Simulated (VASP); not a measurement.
# GaSb3 in VASP: further runs, part 2 of 2

VASP 6.6.1.

### Step 3. Single point, PBE

This run uses another cell than the first one, of 27.53 Å³/atom.

File INCAR:

```
SYSTEM = GaSb3
ALGO = Normal
EDIFF = 1E-6
ENCUT = 500
GGA = PE
GGA_COMPAT = .FALSE.
ISIF = 2
ISMEAR = 0
LASPH = .TRUE.
LCHARG = .FALSE.
LREAL = .FALSE.
LWAVE = .FALSE.
NBANDS = 22
NELM = 120
PREC = Accurate
SIGMA = 0.1
```

File KPOINTS:

```
k-points
0
G
  8 8 8
  0 0 0
```

File POSCAR:

```
GaSb3
1.0
   -3.0195739705      3.0195739705      3.0195739705
    3.0195739705     -3.0195739705      3.0195739705
    3.0195739705      3.0195739705     -3.0195739705
Ga Sb
1 3
Direct
    0.0000000000      0.0000000000      0.0000000000
    0.0000000000      0.5000000000      0.5000000000
    0.5000000000      0.0000000000      0.5000000000
    0.5000000000      0.5000000000      0.0000000000
```

Potentials or basis: VASP PAW PBE potentials, release 64 (Ga_d, Sb).

Run with:

```bash
$ cat potpaw_PBE.64/Ga_d/POTCAR potpaw_PBE.64/Sb/POTCAR > POTCAR
$ mpirun -np 1 vasp_std > vasp.out
```

OUTCAR:

```text
SYSTEM = GaSb3
   EDIFF = 1E-6
   ENCUT = 500
   GGA = PE
   ISIF = 2
   ISMEAR = 0
   LASPH = .TRUE.
   LREAL = .FALSE.
   NELM = 120
   PREC = Accurate

 ion  position               nearest neighbor table
   1  0.000  0.000  0.000-   2 3.02   3 3.02   4 3.02   2 3.02   3 3.02   4 3.02
   2  0.000  0.500  0.500-   1 3.02   3 3.02   4 3.02   1 3.02   4 3.02   3 3.02
   3  0.500  0.000  0.500-   1 3.02   2 3.02   4 3.02   4 3.02   1 3.02   2 3.02
   4  0.500  0.500  0.000-   1 3.02   2 3.02   3 3.02   3 3.02   2 3.02   1 3.02

  LATTYP: Found a body centered cubic cell.
 ALAT       =     6.0391479410

  Lattice vectors:

 A1 = (  -3.0195739705,   3.0195739705,   3.0195739705)
 A2 = (   3.0195739705,  -3.0195739705,   3.0195739705)
 A3 = (   3.0195739705,   3.0195739705,  -3.0195739705)

Analysis of symmetry for initial positions (statically):
=====================================================================
 Subroutine PRICEL returns:
 Original cell was already a primitive cell.

 Routine SETGRP: Setting up the symmetry group for a
 body centered cubic supercell.

 Subroutine GETGRP returns: Found 48 space group operations
 (whereof 48 operations were pure point group operations)
 out of a pool of 48 trial point group operations.

The static configuration has the point symmetry O_h .

Analysis of symmetry for dynamics (positions and initial velocities):
=====================================================================
 Subroutine PRICEL returns:
 Original cell was already a primitive cell.

 Routine SETGRP: Setting up the symmetry group for a
 body centered cubic supercell.

 Subroutine GETGRP returns: Found 48 space group operations
 (whereof 48 operations were pure point group operations)
 out of a pool of 48 trial point group operations.

The dynamic configuration has the point symmetry O_h .

 Subroutine INISYM returns: Found 48 space group operations
 (whereof 48 operations are pure point group operations),
 and found     1 'primitive' translations

----------------------------------------------------------------------------------------

                                     Primitive cell

  volume of cell :     110.1278

  direct lattice vectors                    reciprocal lattice vectors
    -3.019573971  3.019573971  3.019573971     0.000000000  0.165586273  0.165586273
     3.019573971 -3.019573971  3.019573971     0.165586273  0.000000000  0.165586273
     3.019573971  3.019573971 -3.019573971     0.165586273  0.165586273  0.000000000

  length of vectors
     5.230055534  5.230055534  5.230055534     0.234174353  0.234174353  0.234174353

  position of ions in fractional coordinates (direct lattice)
     0.000000000  0.000000000  0.000000000
     0.000000000  0.500000000  0.500000000
     0.500000000  0.000000000  0.500000000
     0.500000000  0.500000000  0.000000000

  ion indices of the primitive-cell ions
   primitive index   ion index
                 1           1
                 2           2
                 3           3
                 4           4

----------------------------------------------------------------------------------------

 KPOINTS: k-points

Automatic generation of k-mesh.
 Grid dimensions read from file:
 generate k-points for:    8    8    8

 Generating k-lattice:

  Cartesian coordinates                     Fractional coordinates (reciprocal lattice)
     0.000000000  0.020698284  0.020698284     0.125000000  0.000000000  0.000000000
     0.020698284  0.000000000  0.020698284     0.000000000  0.125000000  0.000000000
     0.020698284  0.020698284  0.000000000     0.000000000  0.000000000  0.125000000

  Length of vectors
     0.029271794  0.029271794  0.029271794

  Shift w.r.t. Gamma in fractional coordinates (k-lattice)
     0.000000000  0.000000000  0.000000000

 Subroutine IBZKPT returns following result:
 ===========================================

 Found     29 irreducible k-points:

 Following reciprocal coordinates:
            Coordinates               Weight
  0.000000  0.000000  0.000000      1.000000
  0.125000  0.000000  0.000000     12.000000
  0.250000  0.000000  0.000000     12.000000
  0.375000  0.000000  0.000000     12.000000
  0.500000  0.000000  0.000000      6.000000
  0.125000  0.125000  0.000000     24.000000
[... 16 lines left out ...]
 -0.250000  0.250000  0.250000      6.000000
 -0.375000  0.375000  0.250000     24.000000
 [... further k-points ...]
   k-points           NKPTS =     29   k-points in BZ     NKDIM =     29   number of bands    NBANDS=     22
   number of dos      NEDOS =    301   number of ions     NIONS =      4
   total plane-waves  NPLWV =  64000
   dimension x,y,z NGX =    40 NGY =   40 NGZ =   40
   dimension x,y,z NGXF=    80 NGYF=   80 NGZF=   80
   ions per type =               1   3
   NGX,Y,Z   is equivalent  to a cutoff of  12.71, 12.71, 12.71 a.u.
   NGXF,Y,Z  is equivalent  to a cutoff of  25.43, 25.43, 25.43 a.u.
 SYSTEM =  GaSb3
   PREC   = accura    normal or accurate (medium, high low for compatibility)
   ISTART =      0    job   : 0-new  1-cont  2-samecut
   ICHARG =      2    charge: 1-file 2-atom 10-const
   ISPIN  =      1    spin polarized calculation?
   LNONCOLLINEAR =      F non collinear calculations
   LSORBIT =      F    spin-orbit coupling
   LASPH  =      T    aspherical Exc in radial PAW
   ENCUT  =  500.0 eV  36.75 Ry    6.06 a.u.   9.54  9.54  9.54*2*pi/ulx,y,z
   NELM   =    120;   NELMIN=  2; NELMDL= -5     # of ELM steps
   EDIFF  = 0.1E-05   stopping-criterion for ELM
   LREAL  =      F    real-space projection
   EDIFFG = 0.1E-04   stopping-criterion for IOM
   NSW    =      0    number of steps for IOM
   IBRION =     -1    ionic relax: 0-MD 1-quasi-New 2-CG
   NFREE  =      0    steps in history (QN), initial steepest desc. (CG)
   ISIF   =      2    stress and relaxation
   ISYM   =      2    0-nonsym 1-usesym 2-fastsym
   POTIM  = 0.5000    time-step for ionic-motion
   TEBEG  =    0.0;   TEEND  =   0.0 temperature during run
   PSTRESS=    0.0 pullay stress
   NELECT =      28.0000    total number of electrons
   NUPDOWN=      -1.0000    fix difference up-down
   EMIN   =  10.00;   EMAX   =-10.00  energy-range for DOS
   EFERMI =   0.00;   METHOD = LEGACY
   ISMEAR =     0;   SIGMA  =   0.10  broadening in eV -4-tet -1-fermi 0-gaus
   EFERMI_NEDOS =   21; number of points for ismear=-14 and -15
   IALGO  =     38    algorithm
   IMIX   =      4    mixing-type and parameters
     AMIX     =   0.40;   BMIX     =  1.00
     AMIX_MAG =   1.60;   BMIX_MAG =  1.00
  volume/ion in A,a.u.               =      27.53       185.79
  Fermi-wavevector in a.u.,A,eV,Ry     =   1.037119  1.959870 14.634636  1.075615
  Thomas-Fermi vector in A             =   2.171542
   LORBIT       =      0    0 simple, 1 ext, 2 COOP (PROOUT), +10 PAW based schemes
   GGA     = PE    functional components
   LHFCALC =     F    Hartree Fock is set to
   AEXX    =    0.0000 exact exchange contribution
   IVDW    =     0    specifies the selected vdW correction
   LEPSILON=     F    determine dielectric tensor
   LRPA    =     F    only Hartree local field effects (RPA)
 non-spin polarized calculation
 Gauss-broadening in eV      SIGMA  =   0.10
  energy-cutoff  :      500.00
  volume of cell :      110.13
 maximum number of plane-waves:      2819
 NGX is ok and might be reduce to    40

 number of electron      28.0000017 magnetization

 Free energy of the ion-electron system (eV)
  ---------------------------------------------------
  ext. energy  EPLUGINS =         0.00000000
  ---------------------------------------------------
  free energy    TOTEN  =       -15.06254350 eV

  energy without entropy =      -15.04683297  energy(sigma->0) =      -15.05468823

 E-fermi :   6.5722     XC(G=0):  -9.7893

 val. band max:        6.5445790606   @ k =   0.2500   0.2500   0.1250
 cond. band min:       6.5761590928   @ k =   0.3750   0.0000   0.0000
 fundamental gap:      0.0315800321
 Fermi energy:         6.5721976621

 k-point     1 :       0.0000    0.0000    0.0000
  band No.  band energies     occupation
      1      -8.1785      2.00000
      2      -8.1785      2.00000
      3      -8.1497      2.00000
      4      -8.1497      2.00000
      5      -8.1497      2.00000
      6      -5.5619      2.00000
[... 574 lines left out ...]
      6      -4.2029      2.00000
[... 14 lines left out ...]
     21      13.4494      0.00000
     22      13.5531      0.00000

 [... further k-points ...]

------------------------ aborting loop because EDIFF is reached ----------------------------------------

  FORCE on cell =-STRESS in cart. coord.  units (eV):
  Direction    XX          YY          ZZ          XY          YZ          ZX
  --------------------------------------------------------------------------------------
  -------------------------------------------------------------------------------------
  Total        0.0108744      0.0108744      0.0108744      0.0000000     -0.0000000      0.0000000
  in kB        0.1582050      0.1582050      0.1582050      0.0000000     -0.0000000      0.0000000
  external PRESSURE =       0.1582050 kB  Pullay stress =       0.0000000 kB

 VOLUME and BASIS-vectors are now :
 -----------------------------------------------------------------------------
  energy-cutoff  :      500.00
  volume of cell :      110.13
      direct lattice vectors                 reciprocal lattice vectors
    -3.019573971  3.019573971  3.019573971     0.000000000  0.165586273  0.165586273
     3.019573971 -3.019573971  3.019573971     0.165586273  0.000000000  0.165586273
     3.019573971  3.019573971 -3.019573971     0.165586273  0.165586273  0.000000000

 POSITION                                       TOTAL-FORCE (eV/Angst)
 -----------------------------------------------------------------------------------
      0.00000      0.00000      0.00000        -0.000000     -0.000000     -0.000000
      3.01957      0.00000      0.00000        -0.000000      0.000000      0.000000
      0.00000      3.01957      0.00000         0.000000      0.000000     -0.000000
      0.00000      0.00000      3.01957        -0.000000      0.000000      0.000000
 -----------------------------------------------------------------------------------
    total drift:                               -0.000000      0.000000      0.000000

  FREE ENERGIE OF THE ION-ELECTRON SYSTEM (eV)
  ---------------------------------------------------
  free  energy   TOTEN  =       -15.0625434963 eV

  energy  without entropy=      -15.0468329698  energy(sigma->0) =      -15.05468823
```

stdout:

```text
POSCAR found type information on POSCAR GaSb
 POSCAR found :  2 types and       4 ions
 scaLAPACK will be used
 LDA part: xc-table for (Slater+PW92), standard interpolation
 POSCAR, INCAR and KPOINTS ok, starting setup
 FFT: planning ... GRIDC
 FFT: planning ... GRID_SOFT
 FFT: planning ... GRID
 WAVECAR not read
 entering main loop
```

It took 56 s on 1 thread of Intel Xeon (Emerald Rapids), shared host; peak memory 0.27 GiB.

Results:

* Free energy: -15.0625 eV
* Pressure: 0.0 GPa
* Band gap on the k mesh: zero (bands 14 and 15 overlap by 2.78 eV)

Levels at points of the mesh, in eV from the Fermi level:
```tsv
k point	band 12	band 13	band 14	band 15	band 16	band 17
(0.00, 0.00, 0.00)	-3.62	-2.24	-2.24	-2.24	2.61	2.61
(0.50, 0.00, 0.00)	-1.08	-0.33	-0.22	-0.12	1.21	2.66
(0.50, 0.50, 0.50)	-2.19	-0.68	-0.68	-0.68	5.47	5.47
```

Caveat: spin-orbit coupling is left out, which moves the levels of the heavy elements.

### Step 4. Single point, PBE

This run uses another cell than the first one, of 27.66 Å³/atom.

File INCAR:

```
PREC     = Accurate       # precision mode
ENCUT    = 500            # plane-wave cutoff, eV
EDIFF    = 1E-6           # SCF threshold, eV
ISMEAR   = 0              # smearing method
SIGMA    = 0.1            # smearing width, eV
LREAL    = False          # projectors in reciprocal space
LASPH    = True           # aspherical terms in the spheres
NELM     = 120            # most SCF steps
ALGO     = Normal         # electronic algorithm
ISIF     = 2              # what is computed and relaxed
LWAVE    = False          # write WAVECAR
LCHARG   = False          # write CHGCAR
GGA      = PE             # functional
NBANDS   = 22             # bands
GGA_COMPAT= False
```

File KPOINTS:

```
Automatic mesh
0
Gamma
  4 4 4
```

File POSCAR:

```
GaSb3
1.0
    0.0000000000      4.2112238184      4.2803055705
    3.0688979960      0.0000000000      4.2803055705
    3.0688979960      4.2112238184      0.0000000000
Ga Sb
1 3
Direct
    0.2500000000      0.2500000000      0.2500000000
    0.7388207341      0.2611792659      0.2611792659
    0.7500000000      0.7500000000      0.7500000000
    0.2611792659      0.7388207341      0.7388207341
```

Run with:

```bash
$ cat potpaw_PBE.64/Ga_d/POTCAR potpaw_PBE.64/Sb/POTCAR > POTCAR
$ mpirun -np 1 vasp_std > vasp.out
```

Wall time 45 s (1 thread of AMD EPYC (Zen 3), shared host); peak memory 0.24 GiB.

It converged, with:

* Free energy: -14.9420 eV
* Pressure: -0.2 GPa
* Largest force: 0.023 eV/Å
* Band gap on the k mesh: zero (bands 14 and 15 overlap by 2.22 eV)

Forces in eV/Å, atoms in the order of the input:
```
Ga   0.000  0.000  0.000
Sb   0.023  0.000  0.000
Sb   0.000  0.000  0.000
Sb  -0.023  0.000  0.000
```

Stress tensor (GPa, compression positive):
```
-1.51  0.00  0.00
 0.00  0.38  0.00
 0.00  0.00  0.56
```

Levels at points of the mesh, in eV from the Fermi level:
```tsv
k point	band 10	band 11	band 12	band 13	band 14	band 15	band 16	band 17	band 18	band 19
(0.00, 0.00, 0.00)	-3.63	-3.53	-3.25	-2.15	-2.02	-1.99	2.71	2.73	2.82	4.21
(0.50, 0.00, 0.00)	-3.98	-2.65	-1.12	-0.27	-0.12	0.04	1.34	2.86	2.96	3.59
(0.50, 0.50, 0.00)	-3.81	-2.61	-0.78	-0.05	0.07	0.24	1.25	2.80	2.86	3.48
(0.50, 0.00, 0.50)	-3.85	-2.65	-0.90	-0.17	-0.05	0.06	1.36	2.88	3.06	3.63
(0.00, 0.50, 0.50)	-5.16	-5.10	-2.01	-0.71	-0.51	-0.37	5.47	5.52	5.68	5.85
```

Caveat: the k points lie up to 0.37 Å⁻¹ apart, too coarse for converged energies and pressures of a metal; spin-orbit coupling is left out, which moves the levels of the heavy elements.

### Step 5. Single point, PBE

This run uses another cell than the first one, of 27.61 Å³/atom.

File INCAR:

```
SYSTEM = GaSb3
PREC = Accurate
ENCUT = 500
EDIFF = 1E-6
ISMEAR = 0
SIGMA = 0.2
LREAL = .False.
LASPH = .True.
NELM = 120
ALGO = Normal
ISIF = 2
LWAVE = .False.
LCHARG = .True.
GGA = PE
LELF = .True.
LVHAR = .True.
NBANDS = 22
GGA_COMPAT = .False.
```

File KPOINTS:

```
Automatic mesh
0
Gamma
  5 5 5
  0 0 0
```

File POSCAR:

```
GaSb3
1.0
   -3.0143006696      3.0143006696      3.0389901235
    3.0143006696     -3.0143006696      3.0389901235
    3.0143006696      3.0143006696     -3.0389901235
Ga Sb
1 3
Direct
    0.5000000000      0.5000000000      0.0000000000
    0.5000000000      0.0000000000      0.5000000000
    0.0000000000      0.5000000000      0.5000000000
    0.0000000000      0.0000000000      0.0000000000
```

Potentials or basis: VASP PAW PBE potentials, release 64 (Ga_d, Sb).

Run with:

```bash
$ cat potpaw_PBE.64/Ga_d/POTCAR potpaw_PBE.64/Sb/POTCAR > POTCAR
$ mpirun -np 1 vasp_std > vasp.out
```

OUTCAR:

```text
SYSTEM = GaSb3
   PREC = Accurate
   ENCUT = 500
   EDIFF = 1E-6
   ISMEAR = 0
   LREAL = .False.
   LASPH = .True.
   NELM = 120
   ISIF = 2
   GGA = PE

 ion  position               nearest neighbor table
   1  0.500  0.500  0.000-   2 3.01   3 3.01   2 3.01   3 3.01   4 3.04   4 3.04
   2  0.500  0.000  0.500-   1 3.01   4 3.01   1 3.01   4 3.01   3 3.04   3 3.04
   3  0.000  0.500  0.500-   1 3.01   4 3.01   4 3.01   1 3.01   2 3.04   2 3.04
   4  0.000  0.000  0.000-   2 3.01   3 3.01   3 3.01   2 3.01   1 3.04   1 3.04

  LATTYP: Found a body centered tetragonal cell.
 ALAT       =     6.0286013392
[... 642 lines left out ...]
  -------------------------------------------------------------------------------------
  Total        0.0941866      0.0941866     -0.1551858      0.0000000      0.0000000      0.0000000
  in kB        1.3662730      1.3662730     -2.2511281      0.0000000      0.0000000      0.0000000
  external PRESSURE =       0.1604726 kB  Pullay stress =       0.0000000 kB

 VOLUME and BASIS-vectors are now :
 -----------------------------------------------------------------------------
  energy-cutoff  :      500.00
  volume of cell :      110.45
      direct lattice vectors                 reciprocal lattice vectors
    -3.014300670  3.014300670  3.038990124     0.000000000  0.165875954  0.164528340
     3.014300670 -3.014300670  3.038990124     0.165875954  0.000000000  0.164528340
     3.014300670  3.014300670 -3.038990124     0.165875954  0.165875954  0.000000000

 POSITION                                       TOTAL-FORCE (eV/Angst)
 -----------------------------------------------------------------------------------
      0.00000      0.00000      3.03899         0.000000     -0.000000      0.000000
      0.00000      3.01430      0.00000        -0.000000      0.000000     -0.000000
      3.01430      0.00000      0.00000        -0.000000     -0.000000     -0.000000
      0.00000      0.00000      0.00000        -0.000000     -0.000000     -0.000000
 -----------------------------------------------------------------------------------
    total drift:                               -0.000000     -0.000000      0.000000

  FREE ENERGIE OF THE ION-ELECTRON SYSTEM (eV)
  ---------------------------------------------------
  free  energy   TOTEN  =       -15.1864342598 eV

  energy  without entropy=      -15.1519766871  energy(sigma->0) =      -15.16920547
```

stdout:

```text
POSCAR found type information on POSCAR GaSb
 POSCAR found :  2 types and       4 ions
 scaLAPACK will be used
 LDA part: xc-table for (Slater+PW92), standard interpolation
 POSCAR, INCAR and KPOINTS ok, starting setup
 FFT: planning ... GRIDC
 FFT: planning ... GRID_SOFT
 FFT: planning ... GRID
 WAVECAR not read
 entering main loop
```

It took 51 s on 1 thread of Intel Xeon 8481C, shared host; peak memory 0.25 GiB.

What came out:

```
Free energy            : -15.1864 eV
Pressure               : 0.0 GPa
Band gap on the k mesh : zero (bands 14 and 15 overlap by 2.60 eV)
```

Caveat: spin-orbit coupling is left out, which moves the levels of the heavy elements.

### Step 6. The runs side by side

| cell | k mesh | smearing | gap on the mesh (eV) | pressure (GPa) | largest force (eV/Å) |
| --- | --- | --- | --- | --- | --- |
| a = 5.215 Å, angles 109.3°, 4 atoms, atomic positions A | 5 × 5 × 5 | gaussian 0.2 eV | none | 0.4 | 0.03 |
| a = 5.230 Å, angles 109.5°, 4 atoms, atomic positions B | 8 × 8 × 8 | gaussian 0.1 eV | none | 0.0 | - |
| a = 6.005, b = 5.267, c = 5.211 Å, angles 69.9, 55.5, 54.6°, 4 atoms, atomic positions C | 4 × 4 × 4 | gaussian 0.1 eV | none | -0.2 | 0.02 |
| a = 5.235 Å, angles 109.7, 109.7, 109.0°, 4 atoms, atomic positions B | 5 × 5 × 5 | gaussian 0.2 eV | none | 0.0 | - |

Alike in all rows: task single point; level PBE; potentials or basis VASP PAW PBE potentials, release 64 (Ga_d, Sb); no spin polarisation; cutoff (eV) 500.

Caveats: some runs use coarse meshes; spin-orbit coupling is left out, which moves the levels of the heavy elements.

Absolute energies hang on the potentials; compare differences alone.

The gap in the log of VASP goes by the Fermi energy; the results here count the filled bands.